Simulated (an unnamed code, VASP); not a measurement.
# TiNb2Te4: VASP beside the unnamed code

```xyz
7
Lattice="3.4863 2.0128 4.5696 -3.4863 2.0128 4.5696 0.0000 -4.0257 4.5696" Properties=species:S:1:pos:R:3 pbc="T T T"
Ti    0.0000    0.0000    0.0000
Nb    0.0000    0.0000    9.8292
Nb    0.0000    0.0000    3.8796
Te    0.0000   -2.0128    2.2848
Te    1.7432    1.0064    2.2848
Te   -1.7432    1.0064    2.2848
Te    0.0000    0.0000    6.8544
```

Alike in both runs: task relaxation of cell and atoms; functional PBE; k mesh 3 × 3 × 3; occupations gaussian, width 0.2 eV; no spin polarisation.

|  | VASP | unnamed code |
| --- | --- | --- |
| version | VASP 6.6.1 | unnamed code |
| potentials or method | VASP PAW PBE potentials, release 64 (Ti_sv, Nb_sv, Te), cutoff 600 eV | scalar-relativistic, plane waves, PAW |
| valence electrons in the cell | 62 | 102 |

|  | VASP | unnamed code | unnamed code less VASP |
| --- | --- | --- | --- |
| gap on the k mesh at the Fermi level, each at its own relaxed structure (eV) | none | none | - |
| relaxed volume (Å³/atom) | 32.62 | 32.95 | +0.334 |
| relaxed cell length with the largest relative difference (Å) | 6.112 | 6.133 | +0.0209 |

A gap of «none» marks a metal or a gap that the smearing closes. VASP's potentials hold 62 valence electrons a cell and the unnamed code's 102, so a difference there can come from the potentials and not from the codes.

The k mesh is coarse, so the values compare programs but aren't converged. Neither program's run includes spin-orbit coupling. Noted on VASP's run: the volume moved by over 15 %.

Cost of the runs:

- unnamed code: 162 s of wall time on 1 thread of an Intel Xeon at 2.5 GHz (Skylake/Cascade Lake), started by `dft run input.yaml --threads 1 --pin off --max-ram 2560MiB --backend cpu --events-out ev --progress --plain --runs-dir out`.

Each time is that of a single run on a shared host, so it is rough. The unnamed code's time covers its whole relaxation, of 13 steps. The unnamed code was a development build. These times show the scale of the cost.
